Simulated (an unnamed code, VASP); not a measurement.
## Al: VASP beside the unnamed code

```xyz
1
Lattice="0.0000 1.9916 1.9916 1.9916 0.0000 1.9916 1.9916 1.9916 0.0000" Properties=species:S:1:pos:R:3 pbc="T T T"
Al    0.0000    0.0000    0.0000
```

Alike in both runs: task single point; functional LDA; k mesh 2 × 2 × 2; occupations fermi-dirac, width 0.1 eV; no spin polarisation.

|  | VASP | unnamed code |
| --- | --- | --- |
| version | VASP 6.6.1 | unnamed code |
| potentials or method | VASP PAW LDA potentials, release 64 (Al), cutoff 520 eV | plane waves (420 eV) with PAW, scalar-relativistic |
| valence electrons in the cell | 3 | 3 |

The unnamed code gave:

```
pressure (GPa) : -5.1
```

**Question.** Which values does VASP return?

**Answer.** Pressure (GPa): -4.9.

LDA's correlation is that of Perdew and Zunger in VASP and of Perdew and Wang (1992) in the unnamed code.

The k mesh is coarse, so the values compare programs but aren't converged.

Cost of the runs:

- unnamed code: 0.22 s of wall time on 2 threads of an Arm Neoverse V1, started by `dft run input.yaml --threads 2 --pin off --max-ram 5120MiB --backend cpu --events-out ev --progress --plain --runs-dir out`.

Each run was timed once on a host shared with other jobs, which can slow it. A time includes anything else that the run computed. The unnamed code was a development build. These times show the scale of the cost.
